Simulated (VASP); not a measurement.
# Ba3AlN3 (Pm-3m) in VASP: further runs

The runs below take Ba3AlN3 through single point, with PBE.

Program: VASP 6.6.1. These are calculated values, not measurements. Logs are shortened: lines on timing, memory, paths and dates and some standing lists are left out, and cuts for length are marked.

**1. The cell of the first run**

Symmetry: Pm-3m, No. 221, cubic system. The conventional cell has a = 5.483 Å, b = 5.483 Å, c = 5.483 Å, α = 90.00°, β = 90.00°, γ = 90.00°. Within 3.6 Å of Ba (site symmetry 4/mmm) lie 2 Al at 2.74 Å and 4 N at 2.74 Å. Al (site symmetry m-3m) has 6 Ba at 2.74 Å within 3.6 Å. Within 3.6 Å of N (site symmetry 4/mmm) lie 4 Ba at 2.74 Å.

The cell was generated, and may not be a known phase.

**2. Single point, PBE, collinear spin, ferromagnetic start**

INCAR reads:

```
PREC     = Accurate       # precision mode
ENCUT    = 520            # plane-wave cutoff, eV
EDIFF    = 1E-6           # SCF threshold, eV
ISMEAR   = 0              # smearing method
SIGMA    = 0.1            # smearing width, eV
LREAL    = False          # projectors in reciprocal space
LASPH    = True           # aspherical terms in the spheres
NELM     = 150            # most SCF steps
ALGO     = Normal         # electronic algorithm
ISIF     = 2              # what is computed and relaxed
LWAVE    = False          # write WAVECAR
LCHARG   = False          # write CHGCAR
ISPIN    = 2              # spin polarisation
MAGMOM   = 0 0 0 0 1 1 1  # initial moments
LORBIT   = 11             # projections on sites
GGA      = PE             # functional
NBANDS   = 37             # bands
```

KPOINTS reads:

```
regular mesh
0
Gamma
  4 4 4
```

POSCAR reads:

```
Ba3AlN3
1.0
    5.4832989200      0.0000000000      0.0000000000
    0.0000000000      5.4832989200      0.0000000000
    0.0000000000      0.0000000000      5.4832989200
Ba Al N
3 1 3
Direct
    0.5000000000      0.0000000000      0.0000000000
    0.0000000000      0.5000000000      0.0000000000
    0.0000000000      0.0000000000      0.5000000000
    0.0000000000      0.0000000000      0.0000000000
    0.5000000000      0.0000000000      0.5000000000
    0.5000000000      0.5000000000      0.0000000000
    0.0000000000      0.5000000000      0.5000000000
```

Potentials or basis: VASP PAW PBE potentials, release 64 (Ba_sv, Al, N).

Run with:

```bash
> cat potpaw_PBE.64/Ba_sv/POTCAR potpaw_PBE.64/Al/POTCAR potpaw_PBE.64/N/POTCAR > POTCAR
> mpirun -np 1 vasp_std > vasp.out
```

OUTCAR:

```text
PREC = Accurate
   ENCUT = 520
   EDIFF = 1E-6
   ISMEAR = 0
   LREAL = False
   LASPH = True
   NELM = 150
   ISIF = 2
   ISPIN = 2
   LORBIT = 11
   GGA = PE

 ion  position               nearest neighbor table
   1  0.500  0.000  0.000-   4 2.74   5 2.74   6 2.74   5 2.74   6 2.74   4 2.74   3 3.88   2 3.88
                             2 3.88   2 3.88   3 3.88   3 3.88   3 3.88   2 3.88
   2  0.000  0.500  0.000-   4 2.74   6 2.74   7 2.74   7 2.74   4 2.74   6 2.74   3 3.88   1 3.88
                             3 3.88   1 3.88   3 3.88   1 3.88   3 3.88   1 3.88
   3  0.000  0.000  0.500-   4 2.74   5 2.74   7 2.74   4 2.74   7 2.74   5 2.74   2 3.88   2 3.88
                             2 3.88   1 3.88   2 3.88   1 3.88   1 3.88   1 3.88
   4  0.000  0.000  0.000-   1 2.74   2 2.74   3 2.74   3 2.74   2 2.74   1 2.74
   5  0.500  0.000  0.500-   1 2.74   3 2.74   1 2.74   3 2.74
   6  0.500  0.500  0.000-   1 2.74   2 2.74   1 2.74   2 2.74
   7  0.000  0.500  0.500-   2 2.74   3 2.74   2 2.74   3 2.74

  LATTYP: Found a simple cubic cell.
 ALAT       =     5.4832989200

  Lattice vectors:

 A1 = (   5.4832989200,   0.0000000000,   0.0000000000)
 A2 = (   0.0000000000,   5.4832989200,   0.0000000000)
 A3 = (   0.0000000000,   0.0000000000,   5.4832989200)

Analysis of symmetry for initial positions (statically):
=====================================================================
 Subroutine PRICEL returns:
 Original cell was already a primitive cell.

 Routine SETGRP: Setting up the symmetry group for a
 simple cubic supercell.

 Subroutine GETGRP returns: Found 48 space group operations
 (whereof 48 operations were pure point group operations)
 out of a pool of 48 trial point group operations.

The static configuration has the point symmetry O_h .

Analysis of symmetry for dynamics (positions and initial velocities):
=====================================================================
 Subroutine PRICEL returns:
 Original cell was already a primitive cell.

 Routine SETGRP: Setting up the symmetry group for a
 simple cubic supercell.

 Subroutine GETGRP returns: Found 48 space group operations
 (whereof 48 operations were pure point group operations)
 out of a pool of 48 trial point group operations.

The dynamic configuration has the point symmetry O_h .

Analysis of structural, dynamic, and magnetic symmetry:
=====================================================================
 Subroutine PRICEL returns:
 Original cell was already a primitive cell.

 Routine SETGRP: Setting up the symmetry group for a
 simple cubic supercell.

 Subroutine GETGRP returns: Found 48 space group operations
 (whereof 48 operations were pure point group operations)
 out of a pool of 48 trial point group operations.

The overall configuration has the point symmetry O_h .

 Subroutine INISYM returns: Found 48 space group operations
 (whereof 48 operations are pure point group operations),
 and found     1 'primitive' translations

----------------------------------------------------------------------------------------

                                     Primitive cell

  volume of cell :     164.8640

  direct lattice vectors                    reciprocal lattice vectors
     5.483298920  0.000000000  0.000000000     0.182371965  0.000000000  0.000000000
     0.000000000  5.483298920  0.000000000     0.000000000  0.182371965  0.000000000
     0.000000000  0.000000000  5.483298920     0.000000000  0.000000000  0.182371965

  length of vectors
     5.483298920  5.483298920  5.483298920     0.182371965  0.182371965  0.182371965

  position of ions in fractional coordinates (direct lattice)
     0.500000000  0.000000000  0.000000000
     0.000000000  0.500000000  0.000000000
     0.000000000  0.000000000  0.500000000
     0.000000000  0.000000000  0.000000000
     0.500000000  0.000000000  0.500000000
     0.500000000  0.500000000  0.000000000
     0.000000000  0.500000000  0.500000000

  ion indices of the primitive-cell ions
   primitive index   ion index
                 1           1
                 2           2
                 3           3
                 4           4
                 5           5
                 6           6
                 7           7

----------------------------------------------------------------------------------------

 KPOINTS: regular mesh

Automatic generation of k-mesh.
 Grid dimensions read from file:
 generate k-points for:    4    4    4

 Generating k-lattice:

  Cartesian coordinates                     Fractional coordinates (reciprocal lattice)
     0.045592991  0.000000000  0.000000000     0.250000000  0.000000000  0.000000000
     0.000000000  0.045592991  0.000000000     0.000000000  0.250000000  0.000000000
     0.000000000  0.000000000  0.045592991     0.000000000  0.000000000  0.250000000

  Length of vectors
     0.045592991  0.045592991  0.045592991

  Shift w.r.t. Gamma in fractional coordinates (k-lattice)
     0.000000000  0.000000000  0.000000000

 Subroutine IBZKPT returns following result:
 ===========================================

 Found     10 irreducible k-points:

 Following reciprocal coordinates:
            Coordinates               Weight
  0.000000  0.000000  0.000000      1.000000
  0.250000  0.000000  0.000000      6.000000
  0.500000  0.000000  0.000000      3.000000
  0.250000  0.250000  0.000000     12.000000
  0.500000  0.250000  0.000000     12.000000
  0.500000  0.500000  0.000000      3.000000
  0.250000  0.250000  0.250000      8.000000
  0.500000  0.250000  0.250000     12.000000
  0.500000  0.500000  0.250000      6.000000
  0.500000  0.500000  0.500000      1.000000
   k-points           NKPTS =     10   k-points in BZ     NKDIM =     10   number of bands    NBANDS=     37
   number of dos      NEDOS =    301   number of ions     NIONS =      7
   total plane-waves  NPLWV =  74088
   dimension x,y,z NGX =    42 NGY =   42 NGZ =   42
   dimension x,y,z NGXF=    84 NGYF=   84 NGZF=   84
   ions per type =               3   1   3
   NGX,Y,Z   is equivalent  to a cutoff of  12.73, 12.73, 12.73 a.u.
   NGXF,Y,Z  is equivalent  to a cutoff of  25.47, 25.47, 25.47 a.u.
 SYSTEM =  unknown system
   PREC   = accura    normal or accurate (medium, high low for compatibility)
   ISTART =      0    job   : 0-new  1-cont  2-samecut
   ICHARG =      2    charge: 1-file 2-atom 10-const
   ISPIN  =      2    spin polarized calculation?
   LNONCOLLINEAR =      F non collinear calculations
   LSORBIT =      F    spin-orbit coupling
   LASPH  =      T    aspherical Exc in radial PAW
   ENCUT  =  520.0 eV  38.22 Ry    6.18 a.u.  10.20 10.20 10.20*2*pi/ulx,y,z
   NELM   =    150;   NELMIN=  2; NELMDL= -5     # of ELM steps
   EDIFF  = 0.1E-05   stopping-criterion for ELM
   LREAL  =      F    real-space projection
[... 7 lines left out ...]
   TEBEG  =    0.0;   TEEND  =   0.0 temperature during run
   PSTRESS=    0.0 pullay stress
   NELECT =      48.0000    total number of electrons
   NUPDOWN=      -1.0000    fix difference up-down
   EMIN   =  10.00;   EMAX   =-10.00  energy-range for DOS
   EFERMI =   0.00;   METHOD = LEGACY
   ISMEAR =     0;   SIGMA  =   0.10  broadening in eV -4-tet -1-fermi 0-gaus
   EFERMI_NEDOS =   21; number of points for ismear=-14 and -15
   IALGO  =     38    algorithm
   IMIX   =      4    mixing-type and parameters
     AMIX     =   0.40;   BMIX     =  1.00
     AMIX_MAG =   1.60;   BMIX_MAG =  1.00
  volume/ion in A,a.u.               =      23.55       158.94
  Fermi-wavevector in a.u.,A,eV,Ry     =   1.085042  2.050433 16.018366  1.177317
  Thomas-Fermi vector in A             =   2.221147
   LORBIT       =     11    0 simple, 1 ext, 2 COOP (PROOUT), +10 PAW based schemes
   GGA     = PE    functional components
   LHFCALC =     F    Hartree Fock is set to
   AEXX    =    0.0000 exact exchange contribution
   IVDW    =     0    specifies the selected vdW correction
   LEPSILON=     F    determine dielectric tensor
   LRPA    =     F    only Hartree local field effects (RPA)
 spin polarized calculation
 Gauss-broadening in eV      SIGMA  =   0.10
  energy-cutoff  :      520.00
  volume of cell :      164.86
 maximum number of plane-waves:      4468
 NGX is ok and might be reduce to    42

 number of electron      48.0000000 magnetization       4.0248746

 Free energy of the ion-electron system (eV)
  ---------------------------------------------------
  ext. energy  EPLUGINS =         0.00000000
  ---------------------------------------------------
  free energy    TOTEN  =       -23.88518381 eV

  energy without entropy =      -23.86147474  energy(sigma->0) =      -23.87332928

 E-fermi :   2.3966     XC(G=0):  -9.0340

 val. band max:        2.3682190015   @ k =   0.2500   0.0000   0.0000
 cond. band min:       2.4335158953   @ k =   0.2500   0.2500   0.2500
 fundamental gap:      0.0652968938
 Fermi energy:         2.3965665252

 spin component 1

 k-point     1 :       0.0000    0.0000    0.0000
  band No.  band energies     occupation
      1     -24.6443      1.00000
      2     -24.3477      1.00000
      3     -24.3477      1.00000
      4     -10.9801      1.00000
      5     -10.9801      1.00000
      6     -10.9801      1.00000
[... 28 lines left out ...]
     35       7.5118      0.00000
     36       7.5118      0.00000
[... 319 lines left out ...]
      5     -11.7888      1.00000
      6     -11.7888      1.00000
[... 28 lines left out ...]
     35       8.5362      0.00000
     36       8.6167      0.00000
 Fermi energy:         2.3965665252

 spin component 2

 k-point     1 :       0.0000    0.0000    0.0000
  band No.  band energies     occupation
      1     -24.6316      1.00000
      2     -24.3362      1.00000
      3     -24.3362      1.00000
      4     -10.9813      1.00000
      5     -10.9813      1.00000
      6     -10.9813      1.00000
[... 28 lines left out ...]
     35       7.5929      0.00000
     36       7.5929      0.00000
[... 319 lines left out ...]
      5     -11.0758      1.00000
      6     -11.0758      1.00000
[... 28 lines left out ...]
     35       8.5558      0.00000
     36       8.8984      0.00000
 [bands above 36 left out]

------------------------ aborting loop because EDIFF is reached ----------------------------------------

  FORCE on cell =-STRESS in cart. coord.  units (eV):
  Direction    XX          YY          ZZ          XY          YZ          ZX
  --------------------------------------------------------------------------------------
  -------------------------------------------------------------------------------------
  Total       13.9507084     13.9507084     13.9507084     -0.0000000      0.0000000     -0.0000000
  in kB      135.5754571    135.5754571    135.5754571     -0.0000000      0.0000000     -0.0000000
  external PRESSURE =     135.5754571 kB  Pullay stress =       0.0000000 kB

 VOLUME and BASIS-vectors are now :
 -----------------------------------------------------------------------------
  energy-cutoff  :      520.00
  volume of cell :      164.86
      direct lattice vectors                 reciprocal lattice vectors
     5.483298920  0.000000000  0.000000000     0.182371965  0.000000000  0.000000000
     0.000000000  5.483298920  0.000000000     0.000000000  0.182371965  0.000000000
     0.000000000  0.000000000  5.483298920     0.000000000  0.000000000  0.182371965

 POSITION                                       TOTAL-FORCE (eV/Angst)
 -----------------------------------------------------------------------------------
      2.74165      0.00000      0.00000         0.000000      0.000000      0.000000
      0.00000      2.74165      0.00000         0.000000      0.000000      0.000000
      0.00000      0.00000      2.74165         0.000000      0.000000      0.000000
      0.00000      0.00000      0.00000         0.000000      0.000000      0.000000
      2.74165      0.00000      2.74165         0.000000      0.000000      0.000000
      2.74165      2.74165      0.00000         0.000000      0.000000      0.000000
      0.00000      2.74165      2.74165         0.000000      0.000000      0.000000
 -----------------------------------------------------------------------------------
    total drift:                                0.000000      0.000000     -0.000000

  FREE ENERGIE OF THE ION-ELECTRON SYSTEM (eV)
  ---------------------------------------------------
  free  energy   TOTEN  =       -23.8851838106 eV

  energy  without entropy=      -23.8614747439  energy(sigma->0) =      -23.87332928

 total charge

# of ion       s       p       d       tot
------------------------------------------
    1        2.066   5.513   0.642   8.220
    2        2.066   5.513   0.642   8.220
    3        2.066   5.513   0.642   8.220
    4        0.600   0.405   0.000   1.006
    5        1.305   2.166   0.000   3.471
    6        1.305   2.166   0.000   3.471
    7        1.305   2.166   0.000   3.471
--------------------------------------------------
tot         10.713  23.441   1.925  36.080

 magnetization (x)

# of ion       s       p       d       tot
------------------------------------------
    1       -0.006   0.036  -0.029   0.001
    2       -0.006   0.036  -0.029   0.001
    3       -0.006   0.036  -0.029   0.001
    4       -0.005  -0.007   0.000  -0.011
    5        0.022   0.859   0.000   0.881
    6        0.022   0.859   0.000   0.881
    7        0.022   0.859   0.000   0.881
--------------------------------------------------
tot          0.043   2.679  -0.088   2.633
```

Run time: 78 s. Hardware: 1 thread of AMD EPYC 9R45 (Zen 5), shared host; peak memory 0.34 GiB.

Results:

* Free energy: -23.8852 eV
* Pressure: 13.6 GPa
* Band gap on the k mesh: zero (filled and empty bands overlap)
* Net moment: 4.02 μB per cell
* Site moments: Ba +0.00; Al -0.01; N +0.88 μB
* Valence electrons inside the program's atomic spheres: Ba 8.22; Al 1.01; N 3.47

Levels at points of the mesh, in eV from the Fermi level:
Spin up:
| k point | band 24 | band 25 | band 26 | band 27 | band 28 | band 29 |
| --- | --- | --- | --- | --- | --- | --- |
| (0.00, 0.00, 0.00) | -0.41 | -0.41 | 0.43 | 0.43 | 0.43 | 3.37 |
| (0.50, 0.00, 0.00) | -0.57 | -0.45 | -0.45 | 0.63 | 1.73 | 1.73 |
| (0.50, 0.50, 0.00) | -1.05 | -1.05 | -0.65 | -0.65 | 0.89 | 3.15 |
| (0.50, 0.50, 0.50) | -1.36 | -1.36 | -1.23 | -1.17 | -1.17 | 4.70 |
Spin down:
```csv
k point,band 18,band 19,band 20,band 21,band 22,band 23,band 24,band 25,band 26,band 27
"(0.00, 0.00, 0.00)",0.37,0.37,0.62,0.62,0.62,0.88,0.88,0.88,1.10,1.10
"(0.50, 0.00, 0.00)",-0.81,-0.64,0.16,0.16,0.55,0.78,0.79,0.79,0.82,0.82
"(0.50, 0.50, 0.00)",-1.64,-0.94,-0.87,-0.77,-0.77,-0.37,0.06,0.44,0.44,0.83
"(0.50, 0.50, 0.50)",-2.12,-1.43,-1.26,-1.20,-1.20,-1.20,-0.77,-0.77,-0.77,1.31
```

Caveat: the cell stands under pressure; spin-orbit coupling is left out, which moves the levels of the heavy elements.

**3. Single point, PBE, collinear spin, ferromagnetic start**

This run uses another cell than the first one, of 32.40 Å³/atom.

INCAR reads:

```
PREC     = Accurate       # precision mode
ENCUT    = 520            # plane-wave cutoff, eV
EDIFF    = 1E-6           # SCF threshold, eV
ISMEAR   = 0              # smearing method
SIGMA    = 0.1            # smearing width, eV
LREAL    = F              # projectors in reciprocal space
LASPH    = T              # aspherical terms in the spheres
NELM     = 150            # most SCF steps
ALGO     = Normal         # electronic algorithm
ISIF     = 2              # what is computed and relaxed
LWAVE    = F              # write WAVECAR
LCHARG   = F              # write CHGCAR
ISPIN    = 2              # spin polarisation
MAGMOM   = 0 0 0 0 1 1 1  # initial moments
LORBIT   = 11             # projections on sites
GGA      = PE             # functional
NBANDS   = 37             # bands
```

KPOINTS reads:

```
Automatic mesh
0
Gamma
  4 4 4
```

POSCAR, as its differences from that of step 2:

```diff
@@ -2,5 +2,5 @@
 1.0
-    5.4832989200      0.0000000000      0.0000000000
-    0.0000000000      5.4832989200      0.0000000000
-    0.0000000000      0.0000000000      5.4832989200
+    6.0982123862      0.0000000000      0.0000000000
+    0.0000000000      6.0982123862      0.0000000000
+    0.0000000000      0.0000000000      6.0982123862
 Ba Al N
```

Potentials or basis: VASP PAW PBE potentials, release 64 (Ba_sv, Al, N).

Run with:

```bash
> cat potpaw_PBE.64/Ba_sv/POTCAR potpaw_PBE.64/Al/POTCAR potpaw_PBE.64/N/POTCAR > POTCAR
> mpirun -np 1 vasp_std > vasp.out
```

Wall time 2.1 min (1 thread of AMD EPYC 9R45 (Zen 5), shared host); peak memory 0.44 GiB.

The run converged. Its results:

```
Free energy                                           : -26.0602 eV
Pressure                                              : 0.7 GPa
Net moment                                            : 5.57 μB per cell
Site moments                                          : Ba +0.05; Al +0.11; N +1.02 μB
Valence electrons inside the program's atomic spheres : Ba 7.97; Al 0.91; N 3.40
```

Levels at points of the mesh, in eV from the Fermi level:
Spin up:
```
           k point  band 25  band 26  band 27  band 28  band 29  band 30
(0.00, 0.00, 0.00)    -1.00     1.01     1.01     1.01     1.73     1.73
(0.50, 0.00, 0.00)    -1.05    -0.77     0.90     0.90     1.16     2.65
(0.50, 0.50, 0.00)    -1.15    -0.94    -0.94     0.35     2.87     2.87
(0.50, 0.50, 0.50)    -1.52    -1.06    -1.06    -1.06     3.64     4.72
```
Spin down:
```
           k point  band 18  band 19  band 20  band 21  band 22  band 23  band 24  band 25
(0.00, 0.00, 0.00)     0.22     0.22     0.49     0.49     0.49     1.14     1.14     1.14
(0.50, 0.00, 0.00)    -0.47    -0.40     0.08     0.08     0.36     0.36     0.98     0.98
(0.50, 0.50, 0.00)    -1.17    -0.64    -0.48    -0.23    -0.23     0.18     0.18     0.24
(0.50, 0.50, 0.50)    -1.52    -1.52    -0.62    -0.62    -0.62    -0.45    -0.23    -0.23
```

Caveat: spin-orbit coupling is left out, which moves the levels of the heavy elements.

The gap in the log of VASP goes by the Fermi energy; the results here count the filled bands.